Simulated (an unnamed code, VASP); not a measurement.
# One calculation of Rh, two programs

```
CELL_PARAMETERS angstrom
2.66968 0.00000 0.00000
-1.33484 2.31201 0.00000
0.00000 0.00000 4.30716
ATOMIC_POSITIONS crystal
Rh 0.33333 0.66667 0.25000
Rh 0.66667 0.33333 0.75000
```

Alike in both runs: task single point; functional LDA; k mesh 15 × 15 × 8; occupations fermi-dirac, width 0.1 eV; no spin polarisation.

|  | VASP | unnamed code |
| --- | --- | --- |
| version | VASP 6.6.1 | unnamed code |
| potentials or method | VASP PAW LDA potentials, release 64 (Rh_sv_GW), cutoff 530 eV | plane waves (420 eV) with PAW, scalar-relativistic |
| valence electrons in the cell | 34 | 34 |

```csv
,VASP,unnamed code,unnamed code less VASP
pressure (GPa),-2.0,-0.1,+1.97
"traceless stress, the component that is largest in VASP (GPa)",-0.28,-0.29,-0.008
```

LDA's correlation is that of Perdew and Zunger in VASP and of Perdew and Wang (1992) in the unnamed code.
